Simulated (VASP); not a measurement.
# LaB6 (Pm-3m) in VASP: notebook

The runs below take LaB6 through relaxation of cell and atoms, single point, with PBE.

All numbers are computed with VASP 6.6.1; they aren't measurements. Logs are shortened: lines on timing, memory, paths and dates and some standing lists are left out, and cuts for length are marked.

## (1) The cell of the first run

Symmetry: Pm-3m, No. 221, cubic system. Conventional cell: a = 4.157 Å, b = 4.157 Å, c = 4.157 Å, α = 90.00°, β = 90.00°, γ = 90.00°. La (site symmetry m-3m) has 24 B at 3.05 Å and 6 La at 4.16 Å within 4.2 Å. B (site symmetry 4mm) has 5 B at 1.64 to 1.78 Å within 2.2 Å.

## (2) Relaxation of cell and atoms, PBE, target pressure 2 GPa, at which the enthalpy is minimised

INCAR

```
ALGO = Normal
EDIFF = 1E-7
EDIFFG = -0.01
ENCUT = 500
GGA = PE
GGA_COMPAT = F
IBRION = 2
ISIF = 3
ISMEAR = -1
LASPH = T
LCHARG = F
LMAXMIX = 6
LREAL = F
LWAVE = F
NELM = 200
NELMIN = 4
NSW = 80
PREC = Accurate
PSTRESS = 20.0
SIGMA = 0.1
```

KPOINTS

```
k-points
0
Gamma
  6 6 6
```

POSCAR

```
LaB6
1.0
    4.1570000000      0.0000000000      0.0000000000
    0.0000000000      4.1570000000      0.0000000000
    0.0000000000      0.0000000000      4.1570000000
La B
1 6
Direct
    0.0000000000      0.0000000000      0.0000000000
    0.1975000000      0.5000000000      0.5000000000
    0.5000000000      0.1975000000      0.5000000000
    0.8025000000      0.5000000000      0.5000000000
    0.5000000000      0.8025000000      0.5000000000
    0.5000000000      0.5000000000      0.1975000000
    0.5000000000      0.5000000000      0.8025000000
```

Potentials or basis: VASP PAW PBE potentials, release 64 (La, B).

Launch:

```sh
$ cat potpaw_PBE.64/La/POTCAR potpaw_PBE.64/B/POTCAR > POTCAR
$ mpirun -np 1 vasp_std > vasp.out
```

OUTCAR:

```text
EDIFF = 1E-7
   EDIFFG = -0.01
   ENCUT = 500
   GGA = PE
   IBRION = 2
   ISIF = 3
   ISMEAR = -1
   LASPH = T
   LREAL = F
   NELM = 200
   NELMIN = 4
   NSW = 80
   PREC = Accurate
   PSTRESS = 20.0

 ion  position               nearest neighbor table
   1  0.000  0.000  0.000-
   2  0.197  0.500  0.500-   4 1.64   3 1.78   5 1.78   6 1.78   7 1.78
   3  0.500  0.197  0.500-   5 1.64   4 1.78   2 1.78   6 1.78   7 1.78
   4  0.803  0.500  0.500-   2 1.64   3 1.78   5 1.78   6 1.78   7 1.78
   5  0.500  0.803  0.500-   3 1.64   2 1.78   4 1.78   6 1.78   7 1.78
   6  0.500  0.500  0.197-   7 1.64   3 1.78   4 1.78   5 1.78   2 1.78
   7  0.500  0.500  0.803-   6 1.64   3 1.78   4 1.78   5 1.78   2 1.78

  LATTYP: Found a simple cubic cell.
 ALAT       =     4.1570000000

  Lattice vectors:

 A1 = (   4.1570000000,   0.0000000000,   0.0000000000)
 A2 = (   0.0000000000,   4.1570000000,   0.0000000000)
 A3 = (   0.0000000000,   0.0000000000,   4.1570000000)

Analysis of symmetry for initial positions (statically):
=====================================================================
 Subroutine PRICEL returns:
 Original cell was already a primitive cell.

 Routine SETGRP: Setting up the symmetry group for a
 simple cubic supercell.

 Subroutine GETGRP returns: Found 48 space group operations
 (whereof 48 operations were pure point group operations)
 out of a pool of 48 trial point group operations.

The static configuration has the point symmetry O_h .

Analysis of symmetry for dynamics (positions and initial velocities):
=====================================================================
 Subroutine PRICEL returns:
 Original cell was already a primitive cell.

 Routine SETGRP: Setting up the symmetry group for a
 simple cubic supercell.

 Subroutine GETGRP returns: Found 48 space group operations
 (whereof 48 operations were pure point group operations)
 out of a pool of 48 trial point group operations.

The dynamic configuration has the point symmetry O_h .

 Subroutine INISYM returns: Found 48 space group operations
 (whereof 48 operations are pure point group operations),
 and found     1 'primitive' translations

----------------------------------------------------------------------------------------

                                     Primitive cell

  volume of cell :      71.8357

  direct lattice vectors                    reciprocal lattice vectors
     4.157000000  0.000000000  0.000000000     0.240558095  0.000000000  0.000000000
     0.000000000  4.157000000  0.000000000     0.000000000  0.240558095  0.000000000
     0.000000000  0.000000000  4.157000000     0.000000000  0.000000000  0.240558095

  length of vectors
     4.157000000  4.157000000  4.157000000     0.240558095  0.240558095  0.240558095

  position of ions in fractional coordinates (direct lattice)
     0.000000000  0.000000000  0.000000000
     0.197500000  0.500000000  0.500000000
     0.500000000  0.197500000  0.500000000
     0.802500000  0.500000000  0.500000000
     0.500000000  0.802500000  0.500000000
     0.500000000  0.500000000  0.197500000
     0.500000000  0.500000000  0.802500000

  ion indices of the primitive-cell ions
   primitive index   ion index
                 1           1
                 2           2
                 3           3
                 4           4
                 5           5
                 6           6
                 7           7

----------------------------------------------------------------------------------------

 KPOINTS: k-points

Automatic generation of k-mesh.
 Grid dimensions read from file:
 generate k-points for:    6    6    6

 Generating k-lattice:

  Cartesian coordinates                     Fractional coordinates (reciprocal lattice)
     0.040093016  0.000000000  0.000000000     0.166666667  0.000000000  0.000000000
     0.000000000  0.040093016  0.000000000     0.000000000  0.166666667  0.000000000
     0.000000000  0.000000000  0.040093016     0.000000000  0.000000000  0.166666667

  Length of vectors
     0.040093016  0.040093016  0.040093016

  Shift w.r.t. Gamma in fractional coordinates (k-lattice)
     0.000000000  0.000000000  0.000000000

 Subroutine IBZKPT returns following result:
 ===========================================

 Found     20 irreducible k-points:

 Following reciprocal coordinates:
            Coordinates               Weight
  0.000000  0.000000  0.000000      1.000000
  0.166667  0.000000  0.000000      6.000000
  0.333333  0.000000  0.000000      6.000000
  0.500000  0.000000  0.000000      3.000000
  0.166667  0.166667  0.000000     12.000000
  0.333333  0.166667  0.000000     24.000000
[... 12 lines left out ...]
  0.500000  0.500000  0.333333      6.000000
  0.500000  0.500000  0.500000      1.000000
   k-points           NKPTS =     20   k-points in BZ     NKDIM =     20   number of bands    NBANDS=     18
   number of dos      NEDOS =    301   number of ions     NIONS =      7
   total plane-waves  NPLWV =  27000
   dimension x,y,z NGX =    30 NGY =   30 NGZ =   30
   dimension x,y,z NGXF=    60 NGYF=   60 NGZF=   60
   ions per type =               1   6
   NGX,Y,Z   is equivalent  to a cutoff of  12.00, 12.00, 12.00 a.u.
   NGXF,Y,Z  is equivalent  to a cutoff of  24.00, 24.00, 24.00 a.u.
 SYSTEM =  unknown system
   PREC   = accura    normal or accurate (medium, high low for compatibility)
   ISTART =      0    job   : 0-new  1-cont  2-samecut
   ICHARG =      2    charge: 1-file 2-atom 10-const
   ISPIN  =      1    spin polarized calculation?
   LNONCOLLINEAR =      F non collinear calculations
   LSORBIT =      F    spin-orbit coupling
   LASPH  =      T    aspherical Exc in radial PAW
   ENCUT  =  500.0 eV  36.75 Ry    6.06 a.u.   7.58  7.58  7.58*2*pi/ulx,y,z
   NELM   =    200;   NELMIN=  4; NELMDL= -5     # of ELM steps
   EDIFF  = 0.1E-06   stopping-criterion for ELM
   LREAL  =      F    real-space projection
   EDIFFG = -.1E-01   stopping-criterion for IOM
   NSW    =     80    number of steps for IOM
   IBRION =      2    ionic relax: 0-MD 1-quasi-New 2-CG
   NFREE  =      1    steps in history (QN), initial steepest desc. (CG)
   ISIF   =      3    stress and relaxation
   ISYM   =      2    0-nonsym 1-usesym 2-fastsym
   POTIM  = 0.5000    time-step for ionic-motion
   TEBEG  =    0.0;   TEEND  =   0.0 temperature during run
   PSTRESS=   20.0 pullay stress
   NELECT =      29.0000    total number of electrons
   NUPDOWN=      -1.0000    fix difference up-down
   EMIN   =  10.00;   EMAX   =-10.00  energy-range for DOS
   EFERMI =   0.00;   METHOD = LEGACY
   ISMEAR =    -1;   SIGMA  =   0.10  broadening in eV -4-tet -1-fermi 0-gaus
   EFERMI_NEDOS =   21; number of points for ismear=-14 and -15
   IALGO  =     38    algorithm
   IMIX   =      4    mixing-type and parameters
     AMIX     =   0.40;   BMIX     =  1.00
     AMIX_MAG =   1.60;   BMIX_MAG =  1.00
  volume/ion in A,a.u.               =      10.26        69.25
  Fermi-wavevector in a.u.,A,eV,Ry     =   1.209932  2.286439 19.918037  1.463934
  Thomas-Fermi vector in A             =   2.345494
   LORBIT       =      0    0 simple, 1 ext, 2 COOP (PROOUT), +10 PAW based schemes
   GGA     = PE    functional components
   LHFCALC =     F    Hartree Fock is set to
   AEXX    =    0.0000 exact exchange contribution
   IVDW    =     0    specifies the selected vdW correction
   LEPSILON=     F    determine dielectric tensor
   LRPA    =     F    only Hartree local field effects (RPA)
 conjugate gradient relaxation of ions
 non-spin polarized calculation
  energy-cutoff  :      500.00
  volume of cell :       71.84
 maximum number of plane-waves:      1856
   NGX = 15   NGY = 15   NGZ = 15

--------------------------------------- Ionic step        1  -------------------------------------------

 number of electron      29.0000001 magnetization

 Free energy of the ion-electron system (eV)
  ---------------------------------------------------
  ext. energy  EPLUGINS =         0.00000000
  ---------------------------------------------------
  free energy    TOTEN  =       -49.03986326 eV

  energy without entropy =      -49.00898844  energy(sigma->0) =      -49.02442585

------------------------ aborting loop because EDIFF is reached ----------------------------------------

  FORCE on cell =-STRESS in cart. coord.  units (eV):
  Direction    XX          YY          ZZ          XY          YZ          ZX
  --------------------------------------------------------------------------------------
  -------------------------------------------------------------------------------------
  Total       -0.3044626     -0.3044626     -0.3044626      0.0000000      0.0000000     -0.0000000
  in kB       -6.7905419     -6.7905419     -6.7905419      0.0000000      0.0000000     -0.0000000
  external PRESSURE =     -26.7905419 kB  Pullay stress =      20.0000000 kB

 VOLUME and BASIS-vectors are now :
 -----------------------------------------------------------------------------
  energy-cutoff  :      500.00
  volume of cell :       71.84
      direct lattice vectors                 reciprocal lattice vectors
     4.157000000  0.000000000  0.000000000     0.240558095  0.000000000  0.000000000
     0.000000000  4.157000000  0.000000000     0.000000000  0.240558095  0.000000000
     0.000000000  0.000000000  4.157000000     0.000000000  0.000000000  0.240558095

 POSITION                                       TOTAL-FORCE (eV/Angst)
 -----------------------------------------------------------------------------------
      0.00000      0.00000      0.00000         0.000000     -0.000000     -0.000000
      0.82101      2.07850      2.07850         0.594414     -0.000000     -0.000000
      2.07850      0.82101      2.07850         0.000000      0.594414     -0.000000
      3.33599      2.07850      2.07850        -0.594414      0.000000     -0.000000
      2.07850      3.33599      2.07850         0.000000     -0.594414     -0.000000
      2.07850      2.07850      0.82101        -0.000000     -0.000000      0.594414
      2.07850      2.07850      3.33599        -0.000000      0.000000     -0.594414
 -----------------------------------------------------------------------------------
    total drift:                               -0.000000      0.000000     -0.000000
[... 161 lines left out ...]
 POSITION                                       TOTAL-FORCE (eV/Angst)
 -----------------------------------------------------------------------------------
      4.13582     -0.00000     -0.00000         0.000000      0.000000      0.000000
      0.82513      2.06791      2.06791         0.014048      0.000000     -0.000000
      2.06791      0.82513      2.06791         0.000000      0.014048     -0.000000
      3.31069      2.06791      2.06791        -0.014048      0.000000      0.000000
      2.06791      3.31069      2.06791        -0.000000     -0.014048      0.000000
      2.06791      2.06791      0.82513         0.000000      0.000000      0.014048
      2.06791      2.06791      3.31069        -0.000000      0.000000     -0.014048
 -----------------------------------------------------------------------------------
    total drift:                                0.000000      0.000000      0.000000

  FREE ENERGIE OF THE ION-ELECTRON SYSTEM (eV)
  ---------------------------------------------------
  free  energy   TOTEN  =       -49.0495460784 eV

  energy  without entropy=      -49.0184334792  energy(sigma->0) =      -49.03398978

  enthalpy is  TOTEN    =       -48.1664594231 eV   P V=        0.8830866553

--------------------------------------- Ionic step        6  -------------------------------------------

 number of electron      29.0000002 magnetization

 Free energy of the ion-electron system (eV)
  ---------------------------------------------------
  ext. energy  EPLUGINS =         0.00000000
  ---------------------------------------------------
  free energy    TOTEN  =       -49.05170288 eV

  energy without entropy =      -49.02045930  energy(sigma->0) =      -49.03608109

 E-fermi :   8.6983     XC(G=0): -11.3083

 val. band max:        8.6850638943   @ k =   0.5000   0.3333   0.0000
 cond. band min:       8.7630306788   @ k =   0.1667   0.1667   0.0000
 fundamental gap:      0.0779667845
 Fermi energy:         8.6983489237

 k-point     1 :       0.0000    0.0000    0.0000
  band No.  band energies     occupation
      1     -24.3493      2.00000
      2      -8.0866      2.00000
      3      -8.0866      2.00000
      4      -8.0866      2.00000
      5      -6.9178      2.00000
      6       0.7275      2.00000
[... 10 lines left out ...]
     17       8.8946      0.24639
     18      10.2129      0.00000

 k-point     2 :       0.1667    0.0000    0.0000
  band No.  band energies     occupation
      1     -24.3428      2.00000
      2      -8.3631      2.00000
      3      -8.0655      2.00000
      4      -8.0655      2.00000
      5      -6.6252      2.00000
      6      -0.4208      2.00000
[... 10 lines left out ...]
     17       9.6088      0.00022
     18      10.2739      0.00000
[... 398 lines left out ...]
 POSITION                                       TOTAL-FORCE (eV/Angst)
 -----------------------------------------------------------------------------------
      0.00000      4.13884     -0.00000        -0.000000     -0.000000      0.000000
      0.82622      2.06942      2.06942        -0.009650     -0.000000      0.000000
      2.06942      0.82622      2.06942        -0.000000     -0.009650      0.000000
      3.31262      2.06942      2.06942         0.009650     -0.000000     -0.000000
      2.06942      3.31262      2.06942        -0.000000      0.009650     -0.000000
      2.06942      2.06942      0.82622        -0.000000     -0.000000     -0.009650
      2.06942      2.06942      3.31262        -0.000000     -0.000000      0.009650
 -----------------------------------------------------------------------------------
    total drift:                               -0.000000      0.000000     -0.000000

  FREE ENERGIE OF THE ION-ELECTRON SYSTEM (eV)
  ---------------------------------------------------
  free  energy   TOTEN  =       -49.0517028817 eV

  energy  without entropy=      -49.0204592978  energy(sigma->0) =      -49.03608109

  enthalpy is  TOTEN    =       -48.1666781011 eV   P V=        0.8850247806

 reached required accuracy - stopping structural energy minimisation
```

Run time: 2.9 min. Hardware: 1 thread of Intel Xeon 8481C, shared host; peak memory 0.2 GiB.

What came out:

```
Free energy                                                : -49.0517 eV
Relaxed volume                                             : 10.13 Å³/atom
Relaxed cell                                               : a = 4.139 Å, b = 4.139 Å, c = 4.139 Å, α = 90.00°, β = 90.00°, γ = 90.00°
Space group after relaxing (to 0.1 Å)                      : Pm-3m (No. 221)
Energy change on relaxing (the run minimises the enthalpy) : -1.7 meV/atom
Ionic steps                                                : 6
Pressure after relaxing                                    : 2.0 GPa
Largest force after relaxing                               : 0.010 eV/Å
Band gap on the k mesh                                     : zero (an odd number of electrons rules out a gap without spin polarisation)
```

Forces in eV/Å, atoms in the order of the input:
```
La   0.000  0.000  0.000
B   -0.010  0.000  0.000
B    0.000 -0.010  0.000
B    0.010  0.000  0.000
B    0.000  0.010  0.000
B    0.000  0.000 -0.010
B    0.000  0.000  0.010
```

Step by step:
```
step  energy change (eV)  largest force (eV/Å)  pressure (GPa)  volume (Å³)
   1              0.0000                0.5944           -0.68        71.84
   2              0.0880                1.3593            5.63        70.07
   3             -0.0151                0.0434            1.23        71.23
   4             -0.0149                0.0565            1.26        71.22
   5             -0.0097                0.0140            2.42        70.74
   6             -0.0118                0.0097            2.03        70.90
```

Final structure:
```
La B
1.0
     4.13884    0.00000    0.00000
     0.00000    4.13884    0.00000
     0.00000    0.00000    4.13884
La B
1 6
Direct
  0.00000 0.00000 0.00000
  0.19963 0.50000 0.50000
  0.50000 0.19963 0.50000
  0.80037 0.50000 0.50000
  0.50000 0.80037 0.50000
  0.50000 0.50000 0.19963
  0.50000 0.50000 0.80037
```

Caveat: the cell is relaxed towards a set pressure, so the run minimises the enthalpy, not the energy; spin-orbit coupling is left out, which moves the levels of the heavy elements; an odd number of electrons without spin polarisation forces a metal; a magnetic or distorted state may lie lower.

(Continued in part 2 of 2.)

The gap in the log of VASP goes by the Fermi energy; the results here count the filled bands.